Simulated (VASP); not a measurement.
A run of VASP 6.6.1 is set up as follows.

Contents of INCAR:

```
SYSTEM = DyBe2F2
PREC = Accurate
ENCUT = 600
EDIFF = 1E-6
ISMEAR = 0
SIGMA = 0.1
LREAL = .False.
LASPH = .True.
NELM = 200
ALGO = Normal
ISIF = 2
LWAVE = .False.
LCHARG = .False.
GGA = PE
NBANDS = 22
GGA_COMPAT = .False.
LMAXMIX = 6
```

KPOINTS

```
Automatic mesh
0
Gamma
  6 6 4
  0 0 0
```

File POSCAR:

```
DyBe2F2
1.0
    4.8491237647     -0.0000000038      0.0000000000
   -2.4245618791      4.1994643683      0.0000000000
    0.0000000000      0.0000000000      6.6407297399
Dy Be F
1 2 2
Direct
    0.0000000000      0.0000000000      0.0000000000
    0.6666666667      0.3333333333      0.0000000000
    0.3333333333      0.6666666667      0.5000000000
    0.0000000000      0.0000000000      0.6919896434
    0.0000000000      0.0000000000      0.3080103566
```

Potentials or basis: VASP PAW PBE potentials, release 64 (Dy_3, Be, F), 4f in core.

The run is started by

```sh
$ cat potpaw_PBE.64/Dy_3/POTCAR potpaw_PBE.64/Be/POTCAR potpaw_PBE.64/F/POTCAR > POTCAR
$ mpirun -np 1 vasp_std > vasp.out
```

(1) What does it give for the largest force?

(2) What does it give for the band gap on the k mesh?

(3) What does it give for the pressure?

Answers

(1) 0.256 eV/Å.

(2) zero (an odd number of electrons rules out a gap without spin polarisation).

(3) 0.5 GPa.

Caveat: spin-orbit coupling is left out, which moves the levels of the heavy elements; the 4f electrons are frozen in the core, so they carry no moment and show no levels; the run has no spin polarisation.

Run time: the PBE single point behind this (5 atoms in its input) needed 44 s of wall time on one MPI rank of AMD EPYC 9R45 (Zen 5). The host was shared, so the time is rough.
